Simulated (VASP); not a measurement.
# Ti12S in VASP: single point with PBE

Aim: the single point of Ti12S with PBE.

Program: VASP 6.6.1. These are calculated values, not measurements. Logs are shortened: lines on timing, memory, paths and dates and some standing lists are left out, and cuts for length are marked.

## (1) The cell of the first run

The cell holds a slab with vacuum, 13 atoms: a = 5.815 Å, b = 5.815 Å, c = 19.306 Å, α = 90.00°, β = 90.00°, γ = 90.00°.

## (2) Single point, PBE

Contents of INCAR:

```
SYSTEM = Ti12S
  PREC = Accurate
  ENCUT = 520
  EDIFF = 1E-7
  ISMEAR = 0
  SIGMA = 0.1
  LREAL = .False.
  LASPH = .True.
  NELM = 60
  ALGO = Normal
  ISIF = 2
  LWAVE = .False.
  LCHARG = .True.
  LDIPOL = .True.
  IDIPOL = 3
  DIPOL = 0.5 0.5 0.321
  GGA = PE
  LELF = .True.
  LVHAR = .True.
  LVACPOTAV = .True.
  NBANDS = 87
```

Contents of KPOINTS:

```
Automatic mesh
0
Gamma
  5 5 1
  0 0 0
```

Contents of POSCAR:

```
Ti12S
1.0
    5.8150893847      0.0000000000      0.0000000000
    0.0000000000      5.8150893847      0.0000000000
    0.0000000000      0.0000000000     19.3059825527
Ti S
12 1
Direct
    0.2500000000      0.2500000000      0.2071896620
    0.2500000000      0.7500000000      0.2071896620
    0.7500000000      0.2500000000      0.2071896620
    0.7500000000      0.7500000000      0.2071896620
    0.0000000000      0.0000000000      0.3057583567
    0.0000000000      0.5000000000      0.3057583567
    0.5000000000      0.0000000000      0.3057583567
    0.5000000000      0.5000000000      0.3057583567
    0.2500000000      0.2500000000      0.4043297217
    0.2500000000      0.7500000000      0.4043297217
    0.7500000000      0.2500000000      0.4043297217
    0.7500000000      0.7500000000      0.4043297217
    0.2500000000      0.4166666667      0.5073319733
```

Potentials or basis: VASP PAW PBE potentials, release 64 (Ti_sv, S).

The run is started by

```sh
> cat potpaw_PBE.64/Ti_sv/POTCAR potpaw_PBE.64/S/POTCAR > POTCAR
> mpirun -np 1 vasp_std > vasp.out
```

OUTCAR:

```text
SYSTEM = Ti12S
   PREC = Accurate
   ENCUT = 520
   EDIFF = 1E-7
   ISMEAR = 0
   LREAL = .False.
   LASPH = .True.
   NELM = 60
   ISIF = 2
   GGA = PE

 ion  position               nearest neighbor table
   1  0.250  0.250  0.207-   5 2.80   6 2.80   7 2.80   8 2.80   2 2.91   3 2.91   2 2.91   3 2.91

   2  0.250  0.750  0.207-   5 2.80   6 2.80   7 2.80   8 2.80   1 2.91   4 2.91   1 2.91   4 2.91

   3  0.750  0.250  0.207-   5 2.80   6 2.80   7 2.80   8 2.80   1 2.91   4 2.91   4 2.91   1 2.91

   4  0.750  0.750  0.207-   5 2.80   6 2.80   7 2.80   8 2.80   2 2.91   3 2.91   3 2.91   2 2.91

   5  0.000  0.000  0.306-   1 2.80   2 2.80   3 2.80   4 2.80   9 2.80  10 2.80  11 2.80  12 2.80
                             6 2.91   7 2.91   6 2.91   7 2.91
   6  0.000  0.500  0.306-   1 2.80   2 2.80   3 2.80   4 2.80   9 2.80  10 2.80  11 2.80  12 2.80
                             5 2.91   8 2.91   5 2.91   8 2.91
   7  0.500  0.000  0.306-   1 2.80   2 2.80   3 2.80   4 2.80   9 2.80  10 2.80  11 2.80  12 2.80
                             5 2.91   8 2.91   8 2.91   5 2.91
   8  0.500  0.500  0.306-   1 2.80   2 2.80   3 2.80   4 2.80   9 2.80  10 2.80  11 2.80  12 2.80
                             6 2.91   7 2.91   7 2.91   6 2.91
   9  0.250  0.250  0.404-  13 2.21   6 2.80   7 2.80   8 2.80   5 2.80  11 2.91  10 2.91  10 2.91
                            11 2.91
  10  0.250  0.750  0.404-  13 2.78   6 2.80   7 2.80   8 2.80   5 2.80  12 2.91   9 2.91   9 2.91
                            12 2.91
  11  0.750  0.250  0.404-   5 2.80   6 2.80   7 2.80   8 2.80   9 2.91  12 2.91  12 2.91   9 2.91

  12  0.750  0.750  0.404-   5 2.80   6 2.80   7 2.80   8 2.80  10 2.91  11 2.91  11 2.91  10 2.91

  13  0.250  0.417  0.507-   9 2.21  10 2.78

  LATTYP: Found a simple tetragonal cell.
 ALAT       =     5.8150893847
 C/A-ratio  =     3.3199803607

  Lattice vectors:

 A1 = (   5.8150893847,   0.0000000000,   0.0000000000)
 A2 = (   0.0000000000,   5.8150893847,   0.0000000000)
 A3 = (   0.0000000000,   0.0000000000,  19.3059825527)

Analysis of symmetry for initial positions (statically):
=====================================================================
 Subroutine PRICEL returns:
 Original cell was already a primitive cell.

 Routine SETGRP: Setting up the symmetry group for a
 simple tetragonal supercell.

 Subroutine GETGRP returns: Found  2 space group operations
 (whereof  1 operations were pure point group operations)
 out of a pool of 16 trial point group operations.

The static configuration has the point symmetry C_1 .
 The point group associated with its full space group is C_1h.

Analysis of symmetry for dynamics (positions and initial velocities):
=====================================================================
 Subroutine PRICEL returns:
 Original cell was already a primitive cell.

 Routine SETGRP: Setting up the symmetry group for a
 simple tetragonal supercell.

 Subroutine GETGRP returns: Found  2 space group operations
 (whereof  1 operations were pure point group operations)
 out of a pool of 16 trial point group operations.

The dynamic configuration has the point symmetry C_1 .
 The point group associated with its full space group is C_1h.

 Subroutine INISYM returns: Found  2 space group operations
 (whereof  1 operations are pure point group operations),
 and found     1 'primitive' translations

----------------------------------------------------------------------------------------

                                     Primitive cell

  volume of cell :     652.8369

  direct lattice vectors                    reciprocal lattice vectors
     5.815089385  0.000000000  0.000000000     0.171966402  0.000000000  0.000000000
     0.000000000  5.815089385  0.000000000     0.000000000  0.171966402  0.000000000
     0.000000000  0.000000000 19.305982553     0.000000000  0.000000000  0.051797416

  length of vectors
     5.815089385  5.815089385 19.305982553     0.171966402  0.171966402  0.051797416

  position of ions in fractional coordinates (direct lattice)
     0.250000000  0.250000000  0.207189662
     0.250000000  0.750000000  0.207189662
     0.750000000  0.250000000  0.207189662
     0.750000000  0.750000000  0.207189662
     0.000000000  0.000000000  0.305758357
     0.000000000  0.500000000  0.305758357
     0.500000000  0.000000000  0.305758357
     0.500000000  0.500000000  0.305758357
     0.250000000  0.250000000  0.404329722
     0.250000000  0.750000000  0.404329722
     0.750000000  0.250000000  0.404329722
     0.750000000  0.750000000  0.404329722
     0.250000000  0.416666667  0.507331973

  ion indices of the primitive-cell ions
   primitive index   ion index
                 1           1
                 2           2
                 3           3
                 4           4
                 5           5
                 6           6
                 7           7
                 8           8
                 9           9
                10          10
                11          11
                12          12
                13          13

----------------------------------------------------------------------------------------

 KPOINTS: Automatic mesh

Automatic generation of k-mesh.
 Grid dimensions read from file:
 generate k-points for:    5    5    1

 Generating k-lattice:

  Cartesian coordinates                     Fractional coordinates (reciprocal lattice)
     0.034393280  0.000000000  0.000000000     0.200000000  0.000000000  0.000000000
     0.000000000  0.034393280  0.000000000     0.000000000  0.200000000  0.000000000
     0.000000000  0.000000000  0.051797416     0.000000000  0.000000000  1.000000000

  Length of vectors
     0.034393280  0.034393280  0.051797416

  Shift w.r.t. Gamma in fractional coordinates (k-lattice)
     0.000000000  0.000000000  0.000000000

 Subroutine IBZKPT returns following result:
 ===========================================

 Found      9 irreducible k-points:

 Following reciprocal coordinates:
            Coordinates               Weight
  0.000000  0.000000  0.000000      1.000000
  0.200000  0.000000  0.000000      2.000000
  0.000000  0.200000  0.000000      2.000000
  0.400000  0.000000  0.000000      2.000000
  0.000000  0.400000  0.000000      2.000000
  0.200000  0.200000  0.000000      4.000000
  0.400000  0.200000  0.000000      4.000000
 -0.200000  0.400000  0.000000      4.000000
  0.400000  0.400000  0.000000      4.000000
   k-points           NKPTS =      9   k-points in BZ     NKDIM =      9   number of bands    NBANDS=     87
   number of dos      NEDOS =    301   number of ions     NIONS =     13
   total plane-waves  NPLWV = 331776
   dimension x,y,z NGX =    48 NGY =   48 NGZ =  144
   dimension x,y,z NGXF=    96 NGYF=   96 NGZF=  288
   ions per type =              12   1
   NGX,Y,Z   is equivalent  to a cutoff of  13.72, 13.72, 12.40 a.u.
   NGXF,Y,Z  is equivalent  to a cutoff of  27.45, 27.45, 24.80 a.u.
 SYSTEM =  Ti12S
   PREC   = accura    normal or accurate (medium, high low for compatibility)
   ISTART =      0    job   : 0-new  1-cont  2-samecut
   ICHARG =      2    charge: 1-file 2-atom 10-const
   ISPIN  =      1    spin polarized calculation?
   LNONCOLLINEAR =      F non collinear calculations
   LSORBIT =      F    spin-orbit coupling
   LASPH  =      T    aspherical Exc in radial PAW
   ENCUT  =  520.0 eV  38.22 Ry    6.18 a.u.  10.81 10.81 35.90*2*pi/ulx,y,z
   NELM   =     60;   NELMIN=  2; NELMDL= -5     # of ELM steps
   EDIFF  = 0.1E-06   stopping-criterion for ELM
   LREAL  =      F    real-space projection
   EDIFFG = 0.1E-05   stopping-criterion for IOM
   NSW    =      0    number of steps for IOM
   IBRION =     -1    ionic relax: 0-MD 1-quasi-New 2-CG
   NFREE  =      0    steps in history (QN), initial steepest desc. (CG)
   ISIF   =      2    stress and relaxation
   ISYM   =      2    0-nonsym 1-usesym 2-fastsym
   POTIM  = 0.5000    time-step for ionic-motion
   TEBEG  =    0.0;   TEEND  =   0.0 temperature during run
   PSTRESS=    0.0 pullay stress
   NELECT =     150.0000    total number of electrons
   NUPDOWN=      -1.0000    fix difference up-down
   EMIN   =  10.00;   EMAX   =-10.00  energy-range for DOS
   EFERMI =   0.00;   METHOD = LEGACY
   ISMEAR =     0;   SIGMA  =   0.10  broadening in eV -4-tet -1-fermi 0-gaus
   EFERMI_NEDOS =   21; number of points for ismear=-14 and -15
   IALGO  =     38    algorithm
   IMIX   =      4    mixing-type and parameters
     AMIX     =   0.40;   BMIX     =  1.00
     AMIX_MAG =   1.60;   BMIX_MAG =  1.00
  volume/ion in A,a.u.               =      50.22       338.89
  Fermi-wavevector in a.u.,A,eV,Ry     =   1.002698  1.894825 13.679355  1.005404
  Thomas-Fermi vector in A             =   2.135203
   LORBIT       =      0    0 simple, 1 ext, 2 COOP (PROOUT), +10 PAW based schemes
   GGA     = PE    functional components
   LHFCALC =     F    Hartree Fock is set to
   AEXX    =    0.0000 exact exchange contribution
   IVDW    =     0    specifies the selected vdW correction
   LEPSILON=     F    determine dielectric tensor
   LRPA    =     F    only Hartree local field effects (RPA)
 non-spin polarized calculation
 Gauss-broadening in eV      SIGMA  =   0.10
  energy-cutoff  :      520.00
  volume of cell :      652.84
 maximum number of plane-waves:     17596
 NGX is ok and might be reduce to    48

 dipolmoment           0.000000      0.000000     -0.637537 electrons x Angstroem

 number of electron     150.0000053 magnetization

 dipolmoment           0.000000      0.000000      0.199346 electrons x Angstroem

 Free energy of the ion-electron system (eV)
  ---------------------------------------------------
  ext. energy  EPLUGINS =         0.00000000
  ---------------------------------------------------
  free energy    TOTEN  =       -93.04891702 eV

  energy without entropy =      -92.90284718  energy(sigma->0) =      -92.97588210

 E-fermi :   0.1259     XC(G=0):  -4.9388

 val. band max:        0.1244980297   @ k =  -0.2000   0.4000   0.0000
 cond. band min:       0.1273561426   @ k =   0.0000   0.4000   0.0000
 fundamental gap:      0.0028581129
 Fermi energy:         0.1258884164

 k-point     1 :       0.0000    0.0000    0.0000
  band No.  band energies     occupation
      1     -56.8046      2.00000
      2     -56.7623      2.00000
      3     -56.7275      2.00000
      4     -56.6620      2.00000
      5     -56.6103      2.00000
      6     -56.6040      2.00000
[... 79 lines left out ...]
     86       0.9996      0.00000
     87       1.0326      0.00000

 k-point     2 :       0.2000    0.0000    0.0000
  band No.  band energies     occupation
      1     -56.8030      2.00000
      2     -56.7597      2.00000
      3     -56.7313      2.00000
      4     -56.6581      2.00000
      5     -56.6081      2.00000
      6     -56.6075      2.00000
[... 619 lines left out ...]
     86       1.1337      0.00000
     87       1.1909      0.00000

 k-point     9 :       0.4000    0.4000    0.0000
  band No.  band energies     occupation
      1     -56.7898      2.00000
      2     -56.7605      2.00000
      3     -56.7412      2.00000
      4     -56.6362      2.00000
      5     -56.6156      2.00000
      6     -56.6039      2.00000
[... 79 lines left out ...]
     86       1.0037      0.00000
     87       1.0970      0.00000

------------------------ aborting loop because EDIFF is reached ----------------------------------------

  FORCE on cell =-STRESS in cart. coord.  units (eV):
  Direction    XX          YY          ZZ          XY          YZ          ZX
  --------------------------------------------------------------------------------------
  -------------------------------------------------------------------------------------
  Total       -4.5368652     -4.1002617      1.4854846      0.0000000      1.5953590      0.0000000
  in kB      -11.1342703    -10.0627679      3.6456422      0.0000000      3.9152933      0.0000000
  external PRESSURE =      -5.8504653 kB  Pullay stress =       0.0000000 kB

 VOLUME and BASIS-vectors are now :
 -----------------------------------------------------------------------------
  energy-cutoff  :      520.00
  volume of cell :      652.84
      direct lattice vectors                 reciprocal lattice vectors
     5.815089385  0.000000000  0.000000000     0.171966402  0.000000000  0.000000000
     0.000000000  5.815089385  0.000000000     0.000000000  0.171966402  0.000000000
     0.000000000  0.000000000 19.305982553     0.000000000  0.000000000  0.051797416

 POSITION                                       TOTAL-FORCE (eV/Angst)
 -----------------------------------------------------------------------------------
      1.45377      1.45377      4.00000         0.000000      0.002051      0.010962
      1.45377      4.36132      4.00000         0.000000      0.021806      0.046773
      4.36132      1.45377      4.00000         0.000000      0.001701      0.057494
      4.36132      4.36132      4.00000         0.000000      0.002300      0.160522
      0.00000      0.00000      5.90297        -0.071327     -0.047106     -0.308422
      0.00000      2.90754      5.90297        -0.076551      0.063013     -0.389474
      2.90754      0.00000      5.90297         0.071327     -0.047106     -0.308422
      2.90754      2.90754      5.90297         0.076551      0.063013     -0.389474
      1.45377      1.45377      7.80598         0.000000     -0.093453     -0.028381
      1.45377      4.36132      7.80598         0.000000     -0.892154      0.905361
      4.36132      1.45377      7.80598         0.000000     -0.114375      0.306965
      4.36132      4.36132      7.80598         0.000000      0.154365     -0.044569
      1.45377      2.42295      9.79454         0.000000      0.885946     -0.019335
 -----------------------------------------------------------------------------------
    total drift:                                0.000000     -0.000006     -0.000044

  FREE ENERGIE OF THE ION-ELECTRON SYSTEM (eV)
  ---------------------------------------------------
  free  energy   TOTEN  =       -93.0489170208 eV

  energy  without entropy=      -92.9028471848  energy(sigma->0) =      -92.97588210

 vacuum level on the upper side and lower side of the slab         5.004         3.937
```

Wall time 25 min (1 thread of Intel Xeon 6975P-C (Granite Rapids), shared host); peak memory 0.87 GiB.

What came out:

| Quantity | Value |
| --- | --- |
| Free energy | -93.0489 eV |
| Largest force | 1.271 eV/Å |
| Band gap on the k mesh | zero (bands 75 and 76 overlap by 0.20 eV) |

Forces in eV/Å, atoms in the order of the input:
```
Ti   0.000  0.002  0.011
Ti   0.000  0.022  0.047
Ti   0.000  0.002  0.057
Ti   0.000  0.002  0.161
Ti  -0.071 -0.047 -0.308
Ti  -0.077  0.063 -0.389
Ti   0.071 -0.047 -0.308
Ti   0.077  0.063 -0.389
Ti   0.000 -0.093 -0.028
Ti   0.000 -0.892  0.905
Ti   0.000 -0.114  0.307
Ti   0.000  0.154 -0.045
S    0.000  0.886 -0.019
```

Levels at points of the mesh, in eV from the Fermi level:
| k point | band 72 | band 73 | band 74 | band 75 | band 76 | band 77 |
| --- | --- | --- | --- | --- | --- | --- |
| (0.00, 0.00, 0.00) | -0.15 | -0.02 | -0.01 | 0.04 | 0.25 | 0.35 |
